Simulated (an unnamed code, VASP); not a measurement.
# MoSeS in VASP and in the unnamed code

File INCAR:

```
SYSTEM = MoSeS
ALGO     = Normal         ! electronic algorithm
DIPOL    = 0.5 0.5 0.375
EDIFF    = 1E-6           ! SCF threshold, eV
ENCUT    = 400            ! plane-wave cutoff, eV
GGA      = PS             ! functional
GGA_COMPAT= .False.      
IDIPOL   = 3            
ISIF     = 2              ! what is computed and relaxed
ISMEAR   = 0              ! smearing method
IVDW     = 12             ! dispersion correction
LASPH    = .True.         ! aspherical terms in the spheres
LCHARG   = .False.        ! write CHGCAR
LDIPOL   = .True.       
LREAL    = .False.        ! projectors in reciprocal space
LWAVE    = .False.        ! write WAVECAR
NBANDS   = 20             ! bands
NELM     = 120            ! most SCF steps
NELMDL   = -8           
PREC     = Accurate       ! precision mode
SIGMA    = 0.04           ! smearing width, eV
```

File KPOINTS:

```
k-points
0
Gamma
  12 12 1
  0 0 0
```

POSCAR

```
MoSeS
1.0
    3.1756135791      0.0000000000      0.0000000000
   -1.5878067895      2.7501620321      0.0000000000
    0.0000000000      0.0000000000     24.6000000000
S Mo Se
1 1 1
Direct
    0.6666666667      0.3333333333      0.3108438283
    0.3333333333      0.6666666667      0.3731015840
    0.6666666667      0.3333333333      0.4421465088
```

Input for the unnamed code:

```yaml
crystal:
  lattice:
    - [3.1756135791, 0.0, 0.0]
    - [-1.5878067895, 2.7501620321, 0.0]
    - [0.0, 0.0, 24.6]
  atoms:
    - { symbol: S, position: [0.6666666667, 0.3333333333, 0.3108438283] }
    - { symbol: Mo, position: [0.3333333333, 0.6666666667, 0.373101584] }
    - { symbol: Se, position: [0.6666666667, 0.3333333333, 0.4421465088] }
basis:
  ecutwfc: 420
kpoints:
  mp_grid: { grid: [12, 12, 1] }
hamiltonian:
  xc: pbesol
  dispersion: d3bj
  pseudopotentials: { kind: paw, paw: { folder: soft_1 } }
scf:
  occupations: { method: gaussian, width: 0.04 }
  n_extra_bands: 7
  max_iter: 160
output:
  forces: true
  eigenvalues: true
  write_density: true
  write_potential: true
  elf: true
  volumetric_format: npy
efield:
  axis: 3
  dipole_correction: true
```

Alike in both runs: task single point; functional PBEsol; dispersion D3(BJ); k mesh 12 × 12 × 1; occupations gaussian, width 0.04 eV; no spin polarisation.

```csv
,VASP,unnamed code
version,VASP 6.6.1,unnamed code
potentials or method,"VASP PAW PBE potentials, release 64 (S, Mo_sv, Se), cutoff 400 eV","scalar-relativistic, plane waves, PAW"
valence electrons in the cell,26,36
```

The unnamed code gave:

```
gap on the k mesh at the Fermi level (eV) : 1.73
least direct gap on the mesh (eV)         : 1.79
rms of the force components (eV/Å)        : 0.042
```

Q: Estimate VASP's values.

A: gap on the k mesh at the Fermi level (eV): 1.73; least direct gap on the mesh (eV): 1.80; rms of the force components (eV/Å): 0.065.

VASP's potentials were made for PBE, not for PBEsol, and the unnamed code warns of the same on its side. Atom by atom the forces differ by 0.023 eV/Å (rms over components). VASP's potentials hold 26 valence electrons a cell and the unnamed code's 36, so a difference there can come from the potentials and not from the codes. The unnamed code's warnings: xc potential rough in thin density.

Cost of the runs:

- unnamed code: 9.2 s of wall time on 2 threads of an Intel Xeon Platinum 8488C (Sapphire Rapids), started by `dft run input.yaml --threads 2 --pin off --max-ram 5120MiB --backend cpu --events-out ev --progress --plain --runs-dir out`.

Each run was timed once on a host shared with other jobs, which can slow it. A run may also have computed things that aren't shown. The unnamed code was a development build.
